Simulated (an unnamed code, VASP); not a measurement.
## One calculation of ZrAl3B3N, two programs

```
Zr Al B N
1.0
     3.01765    0.00000    0.00000
    -1.50883    2.61336    0.00000
     0.00000    0.00000   11.41404
Zr Al B N
1 3 3 1
Direct
  0.33333 0.66667 0.01052
  0.33333 0.66667 0.31402
  0.66667 0.33333 0.52555
  0.00000 0.00000 0.73037
  0.66667 0.33333 0.17561
  0.00000 0.00000 0.16571
  0.66667 0.33333 0.84921
  0.00000 0.00000 0.41900
```

Alike in both runs: task single point; functional PBE; k mesh 12 × 12 × 2; occupations gaussian, width 0.2 eV; no spin polarisation.

|  | VASP | unnamed code |
| --- | --- | --- |
| version | VASP 6.6.1 | unnamed code |
| potentials or method | VASP PAW PBE potentials, release 64 (Zr_sv, Al, B, N) | scalar-relativistic, plane waves, PAW |
| plane-wave cutoff (eV) | 520 | 420 |
| valence electrons in the cell | 35 | 35 |

```csv
,VASP,unnamed code,unnamed code less VASP
gap on the k mesh at the Fermi level (eV),none,none,-
pressure (GPa),0.0,0.0,+0.02
"traceless stress, the component that is largest in VASP (GPa)",-0.42,-0.41,+0.016
rms of the force components (eV/Å),0.022,0.021,-0.0005
```

Atom by atom the forces differ by 0.003 eV/Å (rms over components). A gap of «none» marks a metal or a gap that the smearing closes.

How long it took:

|  | VASP | unnamed code |
| --- | --- | --- |
| wall time | not given | 17 s |
| run on | 1 core | 1 thread |
| processor | Intel Xeon 6975P-C (Granite Rapids) | Intel Xeon at 2.5 GHz (Skylake/Cascade Lake) |
| launch command | `mpirun -np 1 vasp_std > vasp.out` | `dft run input.yaml --threads 1 --pin off --max-ram 2560MiB --backend cpu --events-out ev --progress --plain --runs-dir out` |

Each time is that of a single run on a host shared with other jobs, which can slow it. A time includes anything else that the run computed. The unnamed code was a development build. These times show the scale of the cost.
